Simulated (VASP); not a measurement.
# HC18N in VASP: notebook

The runs below take HC18N through single point, with r2SCAN+D3(BJ).

All numbers are computed with VASP 6.6.1; they aren't measurements. Logs are shortened: lines on timing, memory, paths and dates and some standing lists are left out, and cuts for length are marked.

## Step 1: The cell of the first run

The cell holds a slab with vacuum, 20 atoms: a = 7.398 Å, b = 7.398 Å, c = 11.000 Å, α = 90.00°, β = 90.00°, γ = 120.00°.

## Step 2: Single point, r2SCAN+D3(BJ)

POSCAR

```
HC18N
1.0
    7.3980000000      0.0000000000      0.0000000000
   -3.6990000000      6.4068560000      0.0000000000
    0.0000000000      0.0000000000     11.0000000000
C N H
18 1 1
Direct
   -0.0020041184      0.0156103087      0.0834682727
    0.2176410130      0.1253031128      0.0838601818
   -0.0031473611      0.3475041424      0.0828786364
    0.2175692871      0.4546687174      0.0910290909
   -0.0032384991      0.6829423043      0.0828345455
    0.2168777462      0.7963142921      0.0910874545
    0.3282200250      0.0128634076      0.0884797273
    0.5554558047      0.1264771676      0.0884966364
    0.3283974565      0.3484677976      0.0880740909
    0.5552805465      0.4619106470      0.0880793636
    0.3236709945      0.6786461253      0.1176587273
    0.5599794276      0.7967950271      0.1177421818
    0.6667969073      0.0212694027      0.0911594545
    0.8869050069      0.1280111493      0.0828704545
    0.6660337578      0.3494976319      0.0838507273
    0.8856798647      0.4594521868      0.0834375455
    0.6661068808      0.6789390927      0.0910814545
    0.8868146978      0.7924885466      0.0829072727
    0.4417758006      0.7445010470      0.2338478182
    0.4417131313      0.6175152056      0.2698836364
```

INCAR.step1

```
SYSTEM = HC18N
PREC     = Accurate       ! precision mode
ENCUT    = 520            ! plane-wave cutoff, eV
ISMEAR   = 0              ! smearing method
SIGMA    = 0.05           ! smearing width, eV
LREAL    = Auto         
LASPH    = .True.         ! aspherical terms in the spheres
NELM     = 80             ! most SCF steps
NBANDS   = 55             ! bands
GGA      = PE             ! functional
ALGO     = Normal         ! electronic algorithm
EDIFF    = 1E-4           ! SCF threshold, eV
LWAVE    = .True.         ! write WAVECAR
LCHARG   = .False.        ! write CHGCAR
```

INCAR.step2

```
SYSTEM = HC18N
PREC     = Accurate       ! precision mode
ENCUT    = 520            ! plane-wave cutoff, eV
EDIFF    = 1E-6           ! SCF threshold, eV
ISMEAR   = 0              ! smearing method
SIGMA    = 0.05           ! smearing width, eV
LREAL    = Auto         
LASPH    = .True.         ! aspherical terms in the spheres
NELM     = 80             ! most SCF steps
ALGO     = Normal         ! electronic algorithm
ISIF     = 2              ! what is computed and relaxed
LWAVE    = .False.        ! write WAVECAR
LCHARG   = .False.        ! write CHGCAR
METAGGA  = R2SCAN         ! meta-GGA
LMIXTAU  = .True.       
IVDW     = 12             ! dispersion correction
VDW_S6   = 1.0          
VDW_S8   = 0.78981345   
VDW_A1   = 0.49484001   
VDW_A2   = 5.73083694   
NBANDS   = 55             ! bands
ISTART   = 1
```

KPOINTS

```
Automatic mesh
0
Gamma
  2 2 1
  0 0 0
```

Potentials or basis: VASP PAW PBE potentials, release 64 (C, N, H).

Started as:

```
> cat potpaw_PBE.64/C/POTCAR potpaw_PBE.64/N/POTCAR potpaw_PBE.64/H/POTCAR > POTCAR
> cp INCAR.step1 INCAR
> mpirun -np 1 vasp_std > vasp.out
> cp INCAR.step2 INCAR
> mpirun -np 1 vasp_std > vasp.out
```

OUTCAR:

```text
SYSTEM = HC18N
   PREC = Accurate
   ENCUT = 520
   EDIFF = 1E-6
   ISMEAR = 0
   LREAL = Auto
   LASPH = .True.
   NELM = 80
   ISIF = 2
   METAGGA = R2SCAN
   IVDW = 12
   ISTART = 1
 IVDW          = 12

 ion  position               nearest neighbor table
   1  0.998  0.016  0.083-   2 1.41  18 1.43  14 1.43
   2  0.218  0.125  0.084-   1 1.41   7 1.43   9 1.43
   3  0.997  0.348  0.083-  14 1.41   4 1.42  16 1.43
   4  0.218  0.455  0.091-   9 1.39   3 1.42  11 1.47
   5  0.997  0.683  0.083-  18 1.41   6 1.41  16 1.43
   6  0.217  0.796  0.091-   7 1.39   5 1.41  11 1.47
   7  0.328  0.013  0.088-   6 1.39   2 1.43   8 1.46
   8  0.555  0.126  0.088-  13 1.39  15 1.43   7 1.46
   9  0.328  0.348  0.088-   4 1.39   2 1.43  10 1.45
  10  0.555  0.462  0.088-  17 1.39  15 1.43   9 1.45
  11  0.324  0.679  0.118-   4 1.47   6 1.47  19 1.49  12 1.51
  12  0.560  0.797  0.118-  17 1.47  13 1.47  19 1.49  11 1.51
  13  0.667  0.021  0.091-   8 1.39  14 1.41  12 1.47
  14  0.887  0.128  0.083-   3 1.41  13 1.41   1 1.43
  15  0.666  0.349  0.084-  16 1.41   8 1.43  10 1.43
  16  0.886  0.459  0.083-  15 1.41   3 1.43   5 1.43
  17  0.666  0.679  0.091-  10 1.39  18 1.42  12 1.47
  18  0.887  0.792  0.083-   5 1.41  17 1.42   1 1.43
  19  0.442  0.745  0.234-  20 1.02  12 1.49  11 1.49
  20  0.442  0.618  0.270-  19 1.02

  LATTYP: Found a hexagonal cell.
 ALAT       =     7.3980000000
 C/A-ratio  =     1.4868883482

  Lattice vectors:

 A1 = (   7.3980000000,   0.0000000000,   0.0000000000)
 A2 = (  -3.6990000000,   6.4068560000,   0.0000000000)
 A3 = (   0.0000000000,   0.0000000000,  11.0000000000)

Analysis of symmetry for initial positions (statically):
=====================================================================
 Subroutine PRICEL returns:
 Original cell was already a primitive cell.

 Routine SETGRP: Setting up the symmetry group for a
 hexagonal supercell.

 Subroutine GETGRP returns: Found  1 space group operations
 (whereof  1 operations were pure point group operations)
 out of a pool of 24 trial point group operations.

The static configuration has the point symmetry C_1 .

Analysis of symmetry for dynamics (positions and initial velocities):
=====================================================================
 Subroutine PRICEL returns:
 Original cell was already a primitive cell.

 Routine SETGRP: Setting up the symmetry group for a
 hexagonal supercell.

 Subroutine GETGRP returns: Found  1 space group operations
 (whereof  1 operations were pure point group operations)
 out of a pool of 24 trial point group operations.

The dynamic configuration has the point symmetry C_1 .

 Subroutine INISYM returns: Found  1 space group operations
 (whereof  1 operations are pure point group operations),
 and found     1 'primitive' translations

----------------------------------------------------------------------------------------

                                     Primitive cell

  volume of cell :     521.3771

  direct lattice vectors                    reciprocal lattice vectors
     7.398000000  0.000000000  0.000000000     0.135171668  0.078041398  0.000000000
    -3.699000000  6.406856000  0.000000000     0.000000000  0.156082796  0.000000000
     0.000000000  0.000000000 11.000000000     0.000000000  0.000000000  0.090909091

  length of vectors
     7.398000000  7.398000054 11.000000000     0.156082797  0.156082796  0.090909091

  position of ions in fractional coordinates (direct lattice)
     0.997995882  0.015610309  0.083468273
     0.217641013  0.125303113  0.083860182
     0.996852639  0.347504142  0.082878636
     0.217569287  0.454668717  0.091029091
     0.996761501  0.682942304  0.082834545
     0.216877746  0.796314292  0.091087454
[... 12 lines left out ...]
     0.441775801  0.744501047  0.233847818
     0.441713131  0.617515206  0.269883636

  ion indices of the primitive-cell ions
   primitive index   ion index
                 1           1
                 2           2
                 3           3
                 4           4
                 5           5
                 6           6
[... 12 lines left out ...]
                19          19
                20          20

----------------------------------------------------------------------------------------

 KPOINTS: Automatic mesh

Automatic generation of k-mesh.
 Grid dimensions read from file:
 generate k-points for:    2    2    1

 Generating k-lattice:

  Cartesian coordinates                     Fractional coordinates (reciprocal lattice)
     0.067585834  0.039020699  0.000000000     0.500000000 -0.000000000  0.000000000
     0.000000000  0.078041398  0.000000000     0.000000000  0.500000000  0.000000000
     0.000000000  0.000000000  0.090909091     0.000000000  0.000000000  1.000000000

  Length of vectors
     0.078041399  0.078041398  0.090909091

  Shift w.r.t. Gamma in fractional coordinates (k-lattice)
     0.000000000  0.000000000  0.000000000

 Subroutine IBZKPT returns following result:
 ===========================================

 Found      4 irreducible k-points:

 Following reciprocal coordinates:
            Coordinates               Weight
  0.000000  0.000000  0.000000      1.000000
  0.500000 -0.000000  0.000000      1.000000
  0.000000  0.500000  0.000000      1.000000
  0.500000  0.500000  0.000000      1.000000
   k-points           NKPTS =      4   k-points in BZ     NKDIM =      4   number of bands    NBANDS=     55
   number of dos      NEDOS =    301   number of ions     NIONS =     20
   total plane-waves  NPLWV = 263424
   dimension x,y,z NGX =    56 NGY =   56 NGZ =   84
   dimension x,y,z NGXF=   112 NGYF=  112 NGZF=  168
   ions per type =              18   1   1
   NGX,Y,Z   is equivalent  to a cutoff of  12.58, 12.58, 12.70 a.u.
   NGXF,Y,Z  is equivalent  to a cutoff of  25.17, 25.17, 25.39 a.u.
 SYSTEM =  HC18N
   PREC   = accura    normal or accurate (medium, high low for compatibility)
   ISTART =      1    job   : 0-new  1-cont  2-samecut
   ICHARG =      0    charge: 1-file 2-atom 10-const
   ISPIN  =      1    spin polarized calculation?
   LNONCOLLINEAR =      F non collinear calculations
   LSORBIT =      F    spin-orbit coupling
   LASPH  =      T    aspherical Exc in radial PAW
   ENCUT  =  520.0 eV  38.22 Ry    6.18 a.u.  13.76 13.76 20.45*2*pi/ulx,y,z
   NELM   =     80;   NELMIN=  2; NELMDL=  0     # of ELM steps
   EDIFF  = 0.1E-05   stopping-criterion for ELM
   LREAL  =      T    real-space projection
   EDIFFG = 0.1E-04   stopping-criterion for IOM
   NSW    =      0    number of steps for IOM
   IBRION =     -1    ionic relax: 0-MD 1-quasi-New 2-CG
   NFREE  =      0    steps in history (QN), initial steepest desc. (CG)
   ISIF   =      2    stress and relaxation
   ISYM   =      2    0-nonsym 1-usesym 2-fastsym
   POTIM  = 0.5000    time-step for ionic-motion
   TEBEG  =    0.0;   TEEND  =   0.0 temperature during run
   PSTRESS=    0.0 pullay stress
   NELECT =      78.0000    total number of electrons
   NUPDOWN=      -1.0000    fix difference up-down
   EMIN   =  10.00;   EMAX   =-10.00  energy-range for DOS
   EFERMI =   0.00;   METHOD = LEGACY
   ISMEAR =     0;   SIGMA  =   0.05  broadening in eV -4-tet -1-fermi 0-gaus
   EFERMI_NEDOS =   21; number of points for ismear=-14 and -15
   IALGO  =     38    algorithm
   IMIX   =      4    mixing-type and parameters
     AMIX     =   0.40;   BMIX     =  1.00
     AMIX_MAG =   1.60;   BMIX_MAG =  1.00
  volume/ion in A,a.u.               =      26.07       175.92
  Fermi-wavevector in a.u.,A,eV,Ry     =   0.869072  1.642308 10.276289  0.755286
  Thomas-Fermi vector in A             =   1.987841
   LORBIT       =      0    0 simple, 1 ext, 2 COOP (PROOUT), +10 PAW based schemes
   METAGGA = R2SCAN    functional components
   LHFCALC =     F    Hartree Fock is set to
   AEXX    =    0.0000 exact exchange contribution
   IVDW    =    12    specifies the selected vdW correction
   LEPSILON=     F    determine dielectric tensor
   LRPA    =     F    only Hartree local field effects (RPA)
 non-spin polarized calculation
 Gauss-broadening in eV      SIGMA  =   0.05
  energy-cutoff  :      520.00
  volume of cell :      521.38
 maximum number of plane-waves:     14099
 NGX is ok and might be reduce to    56
   NGX = 27   NGY = 27   NGZ = 41

 number of electron      77.9999996 magnetization

 Free energy of the ion-electron system (eV)
  ---------------------------------------------------
  ext. energy  EPLUGINS =         0.00000000
  ---------------------------------------------------
  free energy    TOTEN  =      -188.47111933 eV

  energy without entropy =     -188.47111559  energy(sigma->0) =     -188.47111746

 E-fermi :  -1.4144     XC(G=0):  -4.1728

 val. band max:       -1.5578733092   @ k =   0.0000   0.0000   0.0000
 cond. band min:      -1.2708756325   @ k =   0.0000   0.0000   0.0000
 fundamental gap:      0.2869976767
 Fermi energy:        -1.4143745021

 k-point     1 :       0.0000    0.0000    0.0000
  band No.  band energies     occupation
      1     -23.7831      2.00000
      2     -21.6572      2.00000
      3     -19.6416      2.00000
      4     -19.6023      2.00000
      5     -19.5521      2.00000
      6     -19.4620      2.00000
[... 43 lines left out ...]
     50       4.9556      0.00000
     51       5.0742      0.00000

 k-point     2 :       0.5000   -0.0000    0.0000
  band No.  band energies     occupation
      1     -23.7325      2.00000
      2     -21.5884      2.00000
      3     -20.8597      2.00000
      4     -20.2669      2.00000
      5     -19.1610      2.00000
      6     -17.7344      2.00000
[... 43 lines left out ...]
     50       4.8899      0.00000
     51       5.2244      0.00000

 k-point     3 :       0.0000    0.5000    0.0000
  band No.  band energies     occupation
      1     -23.7350      2.00000
      2     -21.5399      2.00000
      3     -20.9523      2.00000
      4     -20.1607      2.00000
      5     -19.3033      2.00000
      6     -17.6203      2.00000
[... 43 lines left out ...]
     50       4.7400      0.00000
     51       4.9843      0.00000

 k-point     4 :       0.5000    0.5000    0.0000
  band No.  band energies     occupation
      1     -23.7350      2.00000
      2     -21.5399      2.00000
      3     -20.9523      2.00000
      4     -20.1607      2.00000
      5     -19.3033      2.00000
      6     -17.6203      2.00000
[... 43 lines left out ...]
     50       4.7402      0.00000
     51       4.9843      0.00000
 [bands above 51 left out]

------------------------ aborting loop because EDIFF is reached ----------------------------------------

 Edisp (eV)   -0.67301

 E8    (eV) :    -0.1491

  FORCE on cell =-STRESS in cart. coord.  units (eV):
  Direction    XX          YY          ZZ          XY          YZ          ZX
  --------------------------------------------------------------------------------------
  -------------------------------------------------------------------------------------
  Total       1.22503    -0.33808    -0.00564     1.35414    -0.04133     0.01324
  in kB       3.76447    -1.03891    -0.01732     4.16123    -0.12701     0.04069
  external pressure =        0.90 kB  Pullay stress =        0.00 kB

 VOLUME and BASIS-vectors are now :
 -----------------------------------------------------------------------------
  energy-cutoff  :      520.00
  volume of cell :      521.38
      direct lattice vectors                 reciprocal lattice vectors
     7.398000000  0.000000000  0.000000000     0.135171668  0.078041398  0.000000000
    -3.699000000  6.406856000  0.000000000     0.000000000  0.156082796  0.000000000
     0.000000000  0.000000000 11.000000000     0.000000000  0.000000000  0.090909091

 POSITION                                       TOTAL-FORCE (eV/Angst)
 -----------------------------------------------------------------------------------
      7.32543      0.10001      0.91815        -0.007244     -0.000023     -0.000632
      1.14661      0.80280      0.92246         0.013082      0.005207     -0.006143
      6.08930      2.22641      0.91167        -0.008598      0.008509     -0.003779
     -0.07224      2.91300      1.00132        -0.003920      0.011885     -0.004132
      4.84784      4.37551      0.91118         0.011188     -0.011172     -0.007183
     -1.34111      5.10187      1.00196         0.005291     -0.014930     -0.004240
[... 12 lines left out ...]
      0.51435      4.76991      2.57233        -0.035053      0.054451      0.091676
      0.98360      3.95633      2.96872         0.036891     -0.063086      0.049046
 -----------------------------------------------------------------------------------
    total drift:                               -0.006083      0.002021      0.006076

  FREE ENERGIE OF THE ION-ELECTRON SYSTEM (eV)
  ---------------------------------------------------
  free  energy   TOTEN  =      -189.1441262635 eV

  energy  without entropy=     -189.1441225294  energy(sigma->0) =     -189.14412440
```

Wall time 8.1 min (1 thread of Intel Xeon Platinum 8488C (Sapphire Rapids), shared host); peak memory 0.66 GiB.

Results:

| Quantity | Value |
| --- | --- |
| Free energy | -189.1441 eV |
| Largest force | 0.112 eV/Å |
| Band gap on the k mesh | 0.29 eV |
| Dispersion energy per atom | -0.034 eV |

Forces in eV/Å, atoms in the order of the input:
```
C   -0.007  0.000 -0.001
C    0.013  0.005 -0.006
C   -0.009  0.009 -0.004
C   -0.004  0.012 -0.004
C    0.011 -0.011 -0.007
C    0.005 -0.015 -0.004
C    0.011  0.016  0.001
C   -0.019  0.003  0.003
C    0.024  0.002  0.004
C   -0.014 -0.015  0.002
C   -0.067 -0.030 -0.045
C    0.060  0.043 -0.052
C   -0.005 -0.018 -0.003
C    0.008 -0.006 -0.007
C   -0.005 -0.003 -0.002
C    0.012  0.006 -0.001
C   -0.017  0.003 -0.006
C    0.000  0.007 -0.006
N   -0.035  0.054  0.092
H    0.037 -0.063  0.049
```

Caveat: the k points lie up to 0.49 Å⁻¹ apart; there is no dipole correction, which matters where the two faces differ; semilocal functionals underestimate gaps, and a narrow one can read as zero; the PAW data sets were made with another functional, which shifts forces and pressure a little.

(Continued in part 2 of 2.)
